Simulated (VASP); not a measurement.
# Fe (P6_3/mmc) in VASP: further runs, part 2 of 2

VASP 6.6.1. Earlier steps stand in the parts before.

## Step 3: Single point, r2SCAN, collinear spin, ferromagnetic start

This run uses another cell than the first one, of 10.79 Å³/atom.

File POSCAR:

```
Fe
1.0
    2.4326466087      0.0000000000      0.0000000000
   -1.2163233044      2.1067337616      0.0000000000
    0.0000000000      0.0000000000      4.2089788722
Fe
2
Direct
    0.3333333333      0.6666666667      0.2500000000
    0.6666666667      0.3333333333      0.7500000000
```

File INCAR.step1:

```
SYSTEM = Fe
PREC = Accurate
ENCUT = 660
ISMEAR = 0
SIGMA = 0.1
LREAL = .False.
LASPH = .True.
NELM = 200
ISPIN = 2
MAGMOM = 3.03 3.03
LMAXMIX = 4
NBANDS = 19
GGA = PE
ALGO = Normal
EDIFF = 1E-5
LWAVE = .True.
LCHARG = .False.
GGA_COMPAT = .False.
```

File INCAR.step2:

```
SYSTEM = Fe
PREC = Accurate
ENCUT = 660
EDIFF = 1E-6
ISMEAR = 0
SIGMA = 0.1
LREAL = .False.
LASPH = .True.
NELM = 200
ALGO = Normal
ISIF = 2
LWAVE = .False.
LCHARG = .True.
ISPIN = 2
MAGMOM = 3.03 3.03
LORBIT = 11
LMAXMIX = 4
METAGGA = R2SCAN
LMIXTAU = .True.
LELF = .True.
LVHAR = .True.
NBANDS = 19
ISTART = 1
GGA_COMPAT = .False.
```

File KPOINTS:

```
Automatic mesh
0
Gamma
  21 21 10
  0 0 0
```

Potentials or basis: VASP PAW PBE potentials, release 64 (Fe).

The run is started by

```sh
cat potpaw_PBE.64/Fe/POTCAR > POTCAR
cp INCAR.step1 INCAR
mpirun -np 1 vasp_std > vasp.out
cp INCAR.step2 INCAR
mpirun -np 1 vasp_std > vasp.out
```

OUTCAR:

```text
SYSTEM = Fe
   PREC = Accurate
   ENCUT = 660
   EDIFF = 1E-6
   ISMEAR = 0
   LREAL = .False.
   LASPH = .True.
   NELM = 200
   ISIF = 2
   ISPIN = 2
   LORBIT = 11
   METAGGA = R2SCAN
   ISTART = 1

 ion  position               nearest neighbor table
   1  0.333  0.667  0.250-   2 2.53   2 2.53   2 2.53   2 2.53   2 2.53   2 2.53
   2  0.667  0.333  0.750-   1 2.53   1 2.53   1 2.53   1 2.53   1 2.53   1 2.53

  LATTYP: Found a hexagonal cell.
 ALAT       =     2.4326466087
 C/A-ratio  =     1.7302056358

  Lattice vectors:

 A1 = (   2.4326466087,   0.0000000000,   0.0000000000)
 A2 = (  -1.2163233044,   2.1067337616,   0.0000000000)
 A3 = (   0.0000000000,   0.0000000000,   4.2089788722)

Analysis of symmetry for initial positions (statically):
=====================================================================
 Subroutine PRICEL returns:
 Original cell was already a primitive cell.

 Routine SETGRP: Setting up the symmetry group for a
 hexagonal supercell.

 Subroutine GETGRP returns: Found 24 space group operations
 (whereof 12 operations were pure point group operations)
 out of a pool of 24 trial point group operations.

The static configuration has the point symmetry D_3d.
 The point group associated with its full space group is D_6h.

Analysis of symmetry for dynamics (positions and initial velocities):
=====================================================================
 Subroutine PRICEL returns:
 Original cell was already a primitive cell.

 Routine SETGRP: Setting up the symmetry group for a
 hexagonal supercell.

 Subroutine GETGRP returns: Found 24 space group operations
 (whereof 12 operations were pure point group operations)
 out of a pool of 24 trial point group operations.

The dynamic configuration has the point symmetry D_3d.
 The point group associated with its full space group is D_6h.

Analysis of structural, dynamic, and magnetic symmetry:
=====================================================================
 Subroutine PRICEL returns:
 Original cell was already a primitive cell.

 Routine SETGRP: Setting up the symmetry group for a
 hexagonal supercell.

 Subroutine GETGRP returns: Found 24 space group operations
 (whereof 12 operations were pure point group operations)
 out of a pool of 24 trial point group operations.

The overall configuration has the point symmetry D_3d.
 The point group associated with its full space group is D_6h.

 Subroutine INISYM returns: Found 24 space group operations
 (whereof 12 operations are pure point group operations),
 and found     1 'primitive' translations

----------------------------------------------------------------------------------------

                                     Primitive cell

  volume of cell :      21.5708

  direct lattice vectors                    reciprocal lattice vectors
     2.432646609  0.000000000  0.000000000     0.411074916  0.237334213  0.000000000
    -1.216323304  2.106733762  0.000000000     0.000000000  0.474668427  0.000000000
     0.000000000  0.000000000  4.208978872     0.000000000  0.000000000  0.237587318

  length of vectors
     2.432646609  2.432646609  4.208978872     0.474668427  0.474668427  0.237587318

  position of ions in fractional coordinates (direct lattice)
     0.333333333  0.666666667  0.250000000
     0.666666667  0.333333333  0.750000000

[... 71 lines left out ...]
   LNONCOLLINEAR =      F non collinear calculations
   LSORBIT =      F    spin-orbit coupling
   LASPH  =      T    aspherical Exc in radial PAW
   ENCUT  =  660.0 eV  48.51 Ry    6.96 a.u.   5.10  5.10  8.82*2*pi/ulx,y,z
   NELM   =    200;   NELMIN=  2; NELMDL=  0     # of ELM steps
   EDIFF  = 0.1E-05   stopping-criterion for ELM
   LREAL  =      F    real-space projection
   EDIFFG = 0.1E-04   stopping-criterion for IOM
   NSW    =      0    number of steps for IOM
   IBRION =     -1    ionic relax: 0-MD 1-quasi-New 2-CG
   NFREE  =      0    steps in history (QN), initial steepest desc. (CG)
   ISIF   =      2    stress and relaxation
   ISYM   =      2    0-nonsym 1-usesym 2-fastsym
   POTIM  = 0.5000    time-step for ionic-motion
   TEBEG  =    0.0;   TEEND  =   0.0 temperature during run
   PSTRESS=    0.0 pullay stress
   NELECT =      16.0000    total number of electrons
   NUPDOWN=      -1.0000    fix difference up-down
   EMIN   =  10.00;   EMAX   =-10.00  energy-range for DOS
   EFERMI =   0.00;   METHOD = LEGACY
   ISMEAR =     0;   SIGMA  =   0.10  broadening in eV -4-tet -1-fermi 0-gaus
   EFERMI_NEDOS =   21; number of points for ismear=-14 and -15
   IALGO  =     38    algorithm
   IMIX   =      4    mixing-type and parameters
     AMIX     =   0.40;   BMIX     =  1.00
     AMIX_MAG =   1.60;   BMIX_MAG =  1.00
  volume/ion in A,a.u.               =      10.79        72.78
  Fermi-wavevector in a.u.,A,eV,Ry     =   1.481925  2.800433 29.879795  2.196103
  Thomas-Fermi vector in A             =   2.595775
   LORBIT       =     11    0 simple, 1 ext, 2 COOP (PROOUT), +10 PAW based schemes
   METAGGA = R2SCAN    functional components
   LHFCALC =     F    Hartree Fock is set to
   AEXX    =    0.0000 exact exchange contribution
   IVDW    =     0    specifies the selected vdW correction
   LEPSILON=     F    determine dielectric tensor
   LRPA    =     F    only Hartree local field effects (RPA)
 spin polarized calculation
 Gauss-broadening in eV      SIGMA  =   0.10
  energy-cutoff  :      660.00
  volume of cell :       21.57
 maximum number of plane-waves:       846
   NGX = 11   NGY = 11   NGZ = 17

 number of electron      16.0000003 magnetization      -0.3989029

 number of electron      16.0000003 magnetization       0.0649133

 Free energy of the ion-electron system (eV)
  ---------------------------------------------------
  ext. energy  EPLUGINS =         0.00000000
  ---------------------------------------------------
  free energy    TOTEN  =       -27.10699945 eV

  energy without entropy =      -27.09406216  energy(sigma->0) =      -27.10053080

 E-fermi :   6.1332     XC(G=0): -14.6549

 val. band max:        6.1274886086   @ k =   0.2381   0.0476   0.3000
 cond. band min:       6.1331988224   @ k =   0.2857   0.0000   0.2000
 fundamental gap:      0.0057102138
 Fermi energy:         6.1331543072

 spin component 1

 k-point     1 :       0.0000    0.0000    0.0000
  band No.  band energies     occupation
      1      -2.9253      1.00000
      2       1.2197      1.00000
      3       4.1307      1.00000
      4       4.6003      1.00000
      5       4.6003      1.00000
      6       4.9092      1.00000
[... 517 lines left out ...]
     18      30.3621      0.00000
     19      33.5650      0.00000

 [... further k-points ...]

 spin component 2

 k-point     1 :       0.0000    0.0000    0.0000
  band No.  band energies     occupation
      1      -2.9379      1.00000
      2       1.2312      1.00000
      3       4.1578      1.00000
      4       4.6433      1.00000
      5       4.6433      1.00000
      6       4.9536      1.00000
[... 517 lines left out ...]
     18      30.3618      0.00000
     19      33.5777      0.00000

 [... further k-points ...]

------------------------ aborting loop because EDIFF is reached ----------------------------------------

  FORCE on cell =-STRESS in cart. coord.  units (eV):
  Direction    XX          YY          ZZ          XY          YZ          ZX
  --------------------------------------------------------------------------------------
  -------------------------------------------------------------------------------------
  Total       -1.3182104     -1.3182104     -5.8825227      0.0000000     -0.0000000      0.0000000
  in kB      -97.9106410    -97.9106410   -436.9268877      0.0000000     -0.0000000      0.0000000
  external PRESSURE =    -210.9160565 kB  Pullay stress =       0.0000000 kB

 VOLUME and BASIS-vectors are now :
 -----------------------------------------------------------------------------
  energy-cutoff  :      660.00
  volume of cell :       21.57
      direct lattice vectors                 reciprocal lattice vectors
     2.432646609  0.000000000  0.000000000     0.411074916  0.237334213  0.000000000
    -1.216323304  2.106733762  0.000000000     0.000000000  0.474668427  0.000000000
     0.000000000  0.000000000  4.208978872     0.000000000  0.000000000  0.237587318

 POSITION                                       TOTAL-FORCE (eV/Angst)
 -----------------------------------------------------------------------------------
     -0.00000      1.40449      1.05224         0.000000     -0.000000      0.000000
      1.21632      0.70224      3.15673        -0.000000      0.000000      0.000000
 -----------------------------------------------------------------------------------
    total drift:                               -0.000000      0.000000     -0.000000

  FREE ENERGIE OF THE ION-ELECTRON SYSTEM (eV)
  ---------------------------------------------------
  free  energy   TOTEN  =       -27.1069994514 eV

  energy  without entropy=      -27.0940621555  energy(sigma->0) =      -27.10053080

 total charge

# of ion       s       p       d       tot
------------------------------------------
    1        0.516   0.597   6.279   7.392
    2        0.516   0.597   6.279   7.392
--------------------------------------------------
tot          1.033   1.194  12.557  14.783

 magnetization (x)

# of ion       s       p       d       tot
------------------------------------------
    1       -0.000  -0.002   0.035   0.033
    2       -0.000  -0.002   0.035   0.033
--------------------------------------------------
tot         -0.001  -0.004   0.071   0.066
```

Run time: 60 min. Hardware: 1 thread of Oxide Virtual Turin-like, shared host; peak memory 0.31 GiB.

What came out:

* Free energy: -27.1070 eV
* Pressure: -21.1 GPa
* Net moment: 0.06 μB per cell
* Site moments: Fe +0.03 μB
* Valence electrons inside the program's atomic spheres: Fe 7.39

Stress tensor (GPa, compression positive):
```
 -9.79   0.00   0.00
  0.00  -9.79   0.00
  0.00   0.00 -43.69
```

Caveat: the stress differs along the axes, from -44 to -10 GPa; the moments typed at the start vanished in this run; the PAW data sets were made with another functional, which shifts forces and pressure a little.
